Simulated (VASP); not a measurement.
Here is a VASP 6.6.1 calculation.

Contents of INCAR:

```
SYSTEM = ZnSe
PREC = Accurate
ENCUT = 400
EDIFF = 1E-6
ISMEAR = 0
SIGMA = 0.02
LREAL = .FALSE.
LASPH = .TRUE.
NELM = 120
ALGO = Normal
ISIF = 2
LWAVE = .FALSE.
LCHARG = .FALSE.
LDIPOL = .TRUE.
IDIPOL = 3
DIPOL = 0.5 0.5 0.500
GGA = PE
IVDW = 12
NBANDS = 16
GGA_COMPAT = .FALSE.
NELMDL = -8
```

KPOINTS

```
regular mesh
0
G
  9 9 1
  0 0 0
```

Contents of POSCAR:

```
ZnSe
1.0
    4.0658397572      0.0000000000      0.0000000000
   -2.0329198786      3.5211205175      0.0000000000
    0.0000000000      0.0000000000     28.0000000000
Zn Se
1 1
Direct
    0.3333333333      0.6666666667      0.5045647703
    0.6666666667      0.3333333333      0.4954352297
```

Potentials or basis: VASP PAW PBE potentials, release 64 (Zn, Se).

Run with:

```console
$ cat potpaw_PBE.64/Zn/POTCAR potpaw_PBE.64/Se/POTCAR > POTCAR
$ mpirun -np 1 vasp_std > vasp.out
```

(1) Predict the dispersion energy per atom.

(2) Estimate the largest force.

(3) Predict the band gap on the k mesh.

## Answers

(1) -0.136 eV.

(2) 0.008 eV/Å.

(3) 1.88 eV.

Cost: the PBE+D3(BJ) single point behind this (2 atoms in its input) took 1.7 min on one MPI rank of Intel Xeon 8481C. The host was shared with other jobs, which can slow a run.
